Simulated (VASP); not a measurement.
# NaCl (Fm-3m) in VASP: further runs

Runs on NaCl. Level: PBEsol. Tasks: relaxation of cell and atoms, single point.

Program: VASP 6.6.1. These are calculated values, not measurements. Logs are shortened: lines on timing, memory, paths and dates and some standing lists are left out, and cuts for length are marked.

## Step 1: The cell of the first run

It takes space group Fm-3m (No. 225, cubic). The conventional cell has a = 5.600 Å, b = 5.600 Å, c = 5.600 Å, α = 90.00°, β = 90.00°, γ = 90.00°. Na (site symmetry m-3m) has 6 Cl at 2.80 Å within 3.7 Å. Within 3.7 Å of Cl (site symmetry m-3m) lie 6 Na at 2.80 Å.

## Step 2: Relaxation of cell and atoms, PBEsol

INCAR

```
SYSTEM = NaCl
ALGO = Normal
EDIFF = 1E-7
EDIFFG = -0.002
ENCUT = 500
GGA = PS
GGA_COMPAT = .False.
IBRION = 2
ISIF = 3
ISMEAR = 0
LASPH = .True.
LCHARG = .False.
LREAL = .False.
LWAVE = .False.
NELM = 120
NELMIN = 4
NSW = 100
PREC = Accurate
SIGMA = 0.02
```

KPOINTS

```
k-points
0
Gamma
  8 8 8
  0 0 0
```

POSCAR

```
NaCl
1.0
    0.0000000000      2.8000000000      2.8000000000
    2.8000000000      0.0000000000      2.8000000000
    2.8000000000      2.8000000000      0.0000000000
Na Cl
1 1
Direct
    0.0000000000      0.0000000000      0.0000000000
    0.5000000000      0.5000000000      0.5000000000
```

Potentials or basis: VASP PAW PBE potentials, release 64 (Na_pv, Cl).

Run with:

```sh
$ cat potpaw_PBE.64/Na_pv/POTCAR potpaw_PBE.64/Cl/POTCAR > POTCAR
$ mpirun -np 1 vasp_std > vasp.out
```

OUTCAR:

```text
SYSTEM = NaCl
   EDIFF = 1E-7
   EDIFFG = -0.002
   ENCUT = 500
   GGA = PS
   IBRION = 2
   ISIF = 3
   ISMEAR = 0
   LASPH = .True.
   LREAL = .False.
   NELM = 120
   NELMIN = 4
   NSW = 100
   PREC = Accurate

 ion  position               nearest neighbor table
   1  0.000  0.000  0.000-
   2  0.500  0.500  0.500-

  LATTYP: Found a face centered cubic cell.
 ALAT       =     5.6000000000

  Lattice vectors:

 A1 = (   0.0000000000,   2.8000000000,   2.8000000000)
 A2 = (   2.8000000000,   0.0000000000,   2.8000000000)
 A3 = (   2.8000000000,   2.8000000000,   0.0000000000)

Analysis of symmetry for initial positions (statically):
=====================================================================
 Subroutine PRICEL returns:
 Original cell was already a primitive cell.

 Routine SETGRP: Setting up the symmetry group for a
 face centered cubic supercell.

 Subroutine GETGRP returns: Found 48 space group operations
 (whereof 48 operations were pure point group operations)
 out of a pool of 48 trial point group operations.

The static configuration has the point symmetry O_h .

Analysis of symmetry for dynamics (positions and initial velocities):
=====================================================================
 Subroutine PRICEL returns:
 Original cell was already a primitive cell.

 Routine SETGRP: Setting up the symmetry group for a
 face centered cubic supercell.

 Subroutine GETGRP returns: Found 48 space group operations
 (whereof 48 operations were pure point group operations)
 out of a pool of 48 trial point group operations.

The dynamic configuration has the point symmetry O_h .

 Subroutine INISYM returns: Found 48 space group operations
 (whereof 48 operations are pure point group operations),
 and found     1 'primitive' translations

----------------------------------------------------------------------------------------

                                     Primitive cell

  volume of cell :      43.9040

  direct lattice vectors                    reciprocal lattice vectors
     0.000000000  2.800000000  2.800000000    -0.178571429  0.178571429  0.178571429
     2.800000000  0.000000000  2.800000000     0.178571429 -0.178571429  0.178571429
     2.800000000  2.800000000  0.000000000     0.178571429  0.178571429 -0.178571429

  length of vectors
     3.959797975  3.959797975  3.959797975     0.309294787  0.309294787  0.309294787

  position of ions in fractional coordinates (direct lattice)
     0.000000000  0.000000000  0.000000000
     0.500000000  0.500000000  0.500000000

  ion indices of the primitive-cell ions
   primitive index   ion index
                 1           1
                 2           2

----------------------------------------------------------------------------------------

 KPOINTS: k-points

Automatic generation of k-mesh.
 Grid dimensions read from file:
 generate k-points for:    8    8    8

 Generating k-lattice:

  Cartesian coordinates                     Fractional coordinates (reciprocal lattice)
    -0.022321429  0.022321429  0.022321429     0.125000000  0.000000000  0.000000000
     0.022321429 -0.022321429  0.022321429     0.000000000  0.125000000  0.000000000
     0.022321429  0.022321429 -0.022321429     0.000000000  0.000000000  0.125000000

  Length of vectors
     0.038661848  0.038661848  0.038661848

  Shift w.r.t. Gamma in fractional coordinates (k-lattice)
     0.000000000  0.000000000  0.000000000

 Subroutine IBZKPT returns following result:
 ===========================================

 Found     29 irreducible k-points:

 Following reciprocal coordinates:
            Coordinates               Weight
  0.000000  0.000000  0.000000      1.000000
  0.125000  0.000000  0.000000      8.000000
  0.250000  0.000000  0.000000      8.000000
  0.375000  0.000000  0.000000      8.000000
  0.500000  0.000000  0.000000      4.000000
  0.125000  0.125000  0.000000      6.000000
[... 16 lines left out ...]
  0.500000  0.250000  0.125000     48.000000
 -0.375000  0.250000  0.125000     24.000000
 [... further k-points ...]
   k-points           NKPTS =     29   k-points in BZ     NKDIM =     29   number of bands    NBANDS=     11
   number of dos      NEDOS =    301   number of ions     NIONS =      2
   total plane-waves  NPLWV =  27000
   dimension x,y,z NGX =    30 NGY =   30 NGZ =   30
   dimension x,y,z NGXF=    60 NGYF=   60 NGZF=   60
   ions per type =               1   1
   NGX,Y,Z   is equivalent  to a cutoff of  12.60, 12.60, 12.60 a.u.
   NGXF,Y,Z  is equivalent  to a cutoff of  25.19, 25.19, 25.19 a.u.
 SYSTEM =  NaCl
   PREC   = accura    normal or accurate (medium, high low for compatibility)
   ISTART =      0    job   : 0-new  1-cont  2-samecut
   ICHARG =      2    charge: 1-file 2-atom 10-const
   ISPIN  =      1    spin polarized calculation?
   LNONCOLLINEAR =      F non collinear calculations
   LSORBIT =      F    spin-orbit coupling
   LASPH  =      T    aspherical Exc in radial PAW
   ENCUT  =  500.0 eV  36.75 Ry    6.06 a.u.   7.22  7.22  7.22*2*pi/ulx,y,z
   NELM   =    120;   NELMIN=  4; NELMDL= -5     # of ELM steps
   EDIFF  = 0.1E-06   stopping-criterion for ELM
   LREAL  =      F    real-space projection
   EDIFFG = -.2E-02   stopping-criterion for IOM
   NSW    =    100    number of steps for IOM
   IBRION =      2    ionic relax: 0-MD 1-quasi-New 2-CG
   NFREE  =      1    steps in history (QN), initial steepest desc. (CG)
   ISIF   =      3    stress and relaxation
   ISYM   =      2    0-nonsym 1-usesym 2-fastsym
   POTIM  = 0.5000    time-step for ionic-motion
   TEBEG  =    0.0;   TEEND  =   0.0 temperature during run
   PSTRESS=    0.0 pullay stress
   NELECT =      14.0000    total number of electrons
   NUPDOWN=      -1.0000    fix difference up-down
   EMIN   =  10.00;   EMAX   =-10.00  energy-range for DOS
   EFERMI =   0.00;   METHOD = LEGACY
   ISMEAR =     0;   SIGMA  =   0.02  broadening in eV -4-tet -1-fermi 0-gaus
   EFERMI_NEDOS =   21; number of points for ismear=-14 and -15
   IALGO  =     38    algorithm
   IMIX   =      4    mixing-type and parameters
     AMIX     =   0.40;   BMIX     =  1.00
     AMIX_MAG =   1.60;   BMIX_MAG =  1.00
  volume/ion in A,a.u.               =      21.95       148.14
  Fermi-wavevector in a.u.,A,eV,Ry     =   1.118449  2.113562 17.019908  1.250928
  Thomas-Fermi vector in A             =   2.255080
   LORBIT       =      0    0 simple, 1 ext, 2 COOP (PROOUT), +10 PAW based schemes
   GGA     = PS    functional components
   LHFCALC =     F    Hartree Fock is set to
   AEXX    =    0.0000 exact exchange contribution
   IVDW    =     0    specifies the selected vdW correction
   LEPSILON=     F    determine dielectric tensor
   LRPA    =     F    only Hartree local field effects (RPA)
 conjugate gradient relaxation of ions
 non-spin polarized calculation
 Gauss-broadening in eV      SIGMA  =   0.02
  energy-cutoff  :      500.00
  volume of cell :       43.90
 maximum number of plane-waves:      1139
 NGX is ok and might be reduce to    30

--------------------------------------- Ionic step        1  -------------------------------------------

 number of electron      14.0000004 magnetization

 Free energy of the ion-electron system (eV)
  ---------------------------------------------------
  ext. energy  EPLUGINS =         0.00000000
  ---------------------------------------------------
  free energy    TOTEN  =        -6.99818364 eV

  energy without entropy =       -6.99818364  energy(sigma->0) =       -6.99818364

------------------------ aborting loop because EDIFF is reached ----------------------------------------

  FORCE on cell =-STRESS in cart. coord.  units (eV):
  Direction    XX          YY          ZZ          XY          YZ          ZX
  --------------------------------------------------------------------------------------
  -------------------------------------------------------------------------------------
  Total        0.0064833      0.0064833      0.0064833      0.0000000      0.0000000      0.0000000
  in kB        0.2365934      0.2365934      0.2365934      0.0000000      0.0000000      0.0000000
  external PRESSURE =       0.2365934 kB  Pullay stress =       0.0000000 kB

 VOLUME and BASIS-vectors are now :
 -----------------------------------------------------------------------------
  energy-cutoff  :      500.00
  volume of cell :       43.90
      direct lattice vectors                 reciprocal lattice vectors
     0.000000000  2.800000000  2.800000000    -0.178571429  0.178571429  0.178571429
     2.800000000  0.000000000  2.800000000     0.178571429 -0.178571429  0.178571429
     2.800000000  2.800000000  0.000000000     0.178571429  0.178571429 -0.178571429

 POSITION                                       TOTAL-FORCE (eV/Angst)
 -----------------------------------------------------------------------------------
      0.00000      0.00000      0.00000        -0.000000     -0.000000      0.000000
      2.80000      2.80000      2.80000         0.000000      0.000000      0.000000
 -----------------------------------------------------------------------------------
    total drift:                               -0.000000      0.000000      0.000000

  FREE ENERGIE OF THE ION-ELECTRON SYSTEM (eV)
  ---------------------------------------------------
  free  energy   TOTEN  =        -6.9981836425 eV

  energy  without entropy=       -6.9981836425  energy(sigma->0) =       -6.99818364

--------------------------------------- Ionic step        2  -------------------------------------------

 number of electron      14.0000004 magnetization

 Free energy of the ion-electron system (eV)
  ---------------------------------------------------
  ext. energy  EPLUGINS =         0.00000000
  ---------------------------------------------------
  free energy    TOTEN  =        -6.99818569 eV

  energy without entropy =       -6.99818569  energy(sigma->0) =       -6.99818569

 E-fermi :  -0.5636     XC(G=0):  -8.4258

 val. band max:       -0.6631107915   @ k =   0.0000   0.0000   0.0000
 cond. band min:       4.3457180172   @ k =   0.0000   0.0000   0.0000
 fundamental gap:      5.0088288087
 Fermi energy:        -0.5635741444

 k-point     1 :       0.0000    0.0000    0.0000
  band No.  band energies     occupation
      1     -21.2757      2.00000
      2     -21.2757      2.00000
      3     -21.2757      2.00000
      4     -13.3561      2.00000
      5      -0.6631      2.00000
      6      -0.6631      2.00000
      7      -0.6631      2.00000
      8       4.3457      0.00000
      9      10.3540      0.00000
     10      10.3540      0.00000
     11      10.3540      0.00000

 k-point     2 :       0.1250    0.0000    0.0000
  band No.  band energies     occupation
      1     -21.2807      2.00000
      2     -21.2760      2.00000
      3     -21.2760      2.00000
      4     -13.3049      2.00000
      5      -1.0571      2.00000
      6      -0.7066      2.00000
      7      -0.7066      2.00000
      8       4.8588      0.00000
      9       9.7886      0.00000
     10      10.5533      0.00000
     11      10.5533      0.00000
[... 295 lines left out ...]
 k-point    24 :      -0.3750    0.2500    0.1250
  band No.  band energies     occupation
      1     -21.3028      2.00000
      2     -21.2850      2.00000
      3     -21.2806      2.00000
      4     -12.9537      2.00000
      5      -2.4124      2.00000
      6      -1.4759      2.00000
      7      -1.1005      2.00000
      8       7.5355      0.00000
      9       8.8805      0.00000
     10       9.5176      0.00000
     11      11.0364      0.00000

 [... further k-points ...]

------------------------ aborting loop because EDIFF is reached ----------------------------------------

  FORCE on cell =-STRESS in cart. coord.  units (eV):
  Direction    XX          YY          ZZ          XY          YZ          ZX
  --------------------------------------------------------------------------------------
  -------------------------------------------------------------------------------------
  Total        0.0023844      0.0023844      0.0023844      0.0000000      0.0000000     -0.0000000
  in kB        0.0869720      0.0869720      0.0869720      0.0000000      0.0000000     -0.0000000
  external PRESSURE =       0.0869720 kB  Pullay stress =       0.0000000 kB

 VOLUME and BASIS-vectors are now :
 -----------------------------------------------------------------------------
  energy-cutoff  :      500.00
  volume of cell :       43.92
      direct lattice vectors                 reciprocal lattice vectors
     0.000000000  2.800437880  2.800437880    -0.178543507  0.178543507  0.178543507
     2.800437880 -0.000000000  2.800437880     0.178543507 -0.178543507  0.178543507
     2.800437880  2.800437880  0.000000000     0.178543507  0.178543507 -0.178543507

 POSITION                                       TOTAL-FORCE (eV/Angst)
 -----------------------------------------------------------------------------------
      2.80044      2.80044      0.00000         0.000000      0.000000     -0.000000
      2.80044      2.80044      2.80044        -0.000000     -0.000000      0.000000
 -----------------------------------------------------------------------------------
    total drift:                                0.000000      0.000000      0.000000

  FREE ENERGIE OF THE ION-ELECTRON SYSTEM (eV)
  ---------------------------------------------------
  free  energy   TOTEN  =        -6.9981856867 eV

  energy  without entropy=       -6.9981856867  energy(sigma->0) =       -6.99818569

 reached required accuracy - stopping structural energy minimisation
```

It took 24 s on 1 thread of Intel Xeon (Emerald Rapids), shared host; peak memory 0.16 GiB.

Results:

| Property | Result |
| --- | --- |
| Free energy | -6.9982 eV |
| Relaxed volume | 21.96 Å³/atom |
| Relaxed cell | a = 3.960 Å, b = 3.960 Å, c = 3.960 Å, α = 60.00°, β = 60.00°, γ = 60.00° |
| Space group after relaxing (to 0.1 Å) | Fm-3m (No. 225) |
| Energy gained by relaxing | 0.0 meV/atom |
| Ionic steps | 2 |
| Pressure after relaxing | 0.0 GPa |
| Band gap on the k mesh | 5.01 eV |

Final structure:
```xyz
2
Lattice="0.0000 2.8004 2.8004 2.8004 0.0000 2.8004 2.8004 2.8004 0.0000" Properties=species:S:1:pos:R:3 pbc="T T T"
Na    2.8004    2.8004    0.0000
Cl    2.8004    2.8004    2.8004
```

Caveat: the PAW data sets were made with another functional, which shifts forces and pressure a little.

## Step 3: Single point, PBEsol

INCAR

```
SYSTEM = NaCl
PREC = Accurate ; ENCUT = 500
EDIFF = 1E-6 ; ISMEAR = 0
SIGMA = 0.02 ; LREAL = .FALSE.
LASPH = .TRUE. ; NELM = 120
ALGO = Normal ; ISIF = 2
LWAVE = .FALSE. ; LCHARG = .TRUE.
GGA = PS ; LELF = .TRUE.
LVHAR = .TRUE. ; NBANDS = 14
GGA_COMPAT = .FALSE.
```

KPOINTS

```
Automatic mesh
0
G
  8 8 8
  0 0 0
```

POSCAR

```
NaCl
1.0
    0.0000000000      2.8006477199      2.8006477199
    2.8006477199      0.0000000000      2.8006477199
    2.8006477199      2.8006477199      0.0000000000
Na Cl
1 1
Direct
    0.0000000000      0.0000000000      0.0000000000
    0.5000000000      0.5000000000      0.5000000000
```

Potentials or basis: VASP PAW PBE potentials, release 64 (Na_pv, Cl).

Run with:

```sh
$ cat potpaw_PBE.64/Na_pv/POTCAR potpaw_PBE.64/Cl/POTCAR > POTCAR
$ mpirun -np 1 vasp_std > vasp.out
```

Wall time 17 s (1 thread of Intel Xeon 8481C, shared host); peak memory 0.16 GiB.

It converged, with:

```
Free energy            : -6.9982 eV
Pressure               : 0.0 GPa
Band gap on the k mesh : 5.01 eV
```

Levels at points of the mesh, in eV from the valence-band top:
| k point | band 3 | band 4 | band 5 | band 6 | band 7 | band 8 | band 9 | band 10 | band 11 | band 12 |
| --- | --- | --- | --- | --- | --- | --- | --- | --- | --- | --- |
| (0.00, 0.00, 0.00) | -20.61 | -12.69 | 0.00 | 0.00 | 0.00 | 5.01 | 11.02 | 11.02 | 11.02 | 13.27 |
| (0.50, 0.00, 0.00) | -20.62 | -12.32 | -2.04 | -0.28 | -0.28 | 7.11 | 10.66 | 10.91 | 10.91 | 14.96 |
| (0.50, 0.50, 0.00) | -20.62 | -12.27 | -1.76 | -0.63 | -0.63 | 7.49 | 7.87 | 11.27 | 14.80 | 14.80 |

Caveat: the PAW data sets were made with another functional, which shifts forces and pressure a little.

## Step 4: Single point, PBEsol

INCAR

```
ALGO     = Normal         # electronic algorithm
EDIFF    = 1E-6           # SCF threshold, eV
ENCUT    = 500            # plane-wave cutoff, eV
GGA      = PS             # functional
GGA_COMPAT= False        
ISIF     = 2              # what is computed and relaxed
ISMEAR   = 0              # smearing method
LASPH    = True           # aspherical terms in the spheres
LCHARG   = False          # write CHGCAR
LREAL    = False          # projectors in reciprocal space
LWAVE    = False          # write WAVECAR
NBANDS   = 14             # bands
NELM     = 120            # most SCF steps
PREC     = Accurate       # precision mode
SIGMA    = 0.1            # smearing width, eV
```

KPOINTS

```
k-points
0
Gamma
  6 6 6
```

POSCAR

```
NaCl
1.0
    0.0000000000      2.8000000000      2.8000000000
    2.8000000000      0.0000000000      2.8000000000
    2.8000000000      2.8000000000      0.0000000000
Na Cl
1 1
Direct
    0.0000000000      0.0000000000      0.0000000000
    0.5000000000      0.5000000000      0.5000000000
```

Run with:

```sh
$ cat potpaw_PBE.64/Na_pv/POTCAR potpaw_PBE.64/Cl/POTCAR > POTCAR
$ mpirun -np 1 vasp_std > vasp.out
```

It took 11 s on 1 thread of Intel Xeon 8481C, shared host; peak memory 0.16 GiB.

The run converged. Its results:

```
Free energy            : -6.9982 eV
Pressure               : 0.0 GPa
Band gap on the k mesh : 5.01 eV
```

Levels at points of the mesh, in eV from the valence-band top:
| k point | band 5 | band 6 | band 7 | band 8 | band 9 | band 10 |
| --- | --- | --- | --- | --- | --- | --- |
| (0.00, 0.00, 0.00) | 0.00 | 0.00 | 0.00 | 5.01 | 11.02 | 11.02 |
| (0.50, 0.00, 0.00) | -2.04 | -0.28 | -0.28 | 7.11 | 10.67 | 10.91 |
| (0.50, 0.50, 0.00) | -1.76 | -0.63 | -0.63 | 7.49 | 7.87 | 11.28 |

Caveat: the PAW data sets were made with another functional, which shifts forces and pressure a little.

## Step 5: Summary

| task | cell | k mesh | smearing | gap on the mesh (eV) | pressure (GPa) |
| --- | --- | --- | --- | --- | --- |
| relaxation of cell and atoms | relaxed from a = 3.960 Å, angles 60.0°, 2 atoms | 8 × 8 × 8 | gaussian 0.02 eV | 5.01 | 0.0 |
| single point | a = 3.961 Å, angles 60.0°, 2 atoms | 8 × 8 × 8 | gaussian 0.02 eV | 5.01 | 0.0 |
| single point | a = 3.960 Å, angles 60.0°, 2 atoms | 6 × 6 × 6 | gaussian 0.1 eV | 5.01 | 0.0 |

Alike in all rows: level PBEsol; potentials or basis VASP PAW PBE potentials, release 64 (Na_pv, Cl); no spin polarisation; cutoff (eV) 500.

Caveats: the PAW data sets were made with another functional, which shifts forces and pressure a little.

Absolute energies hang on the potentials; compare differences alone.
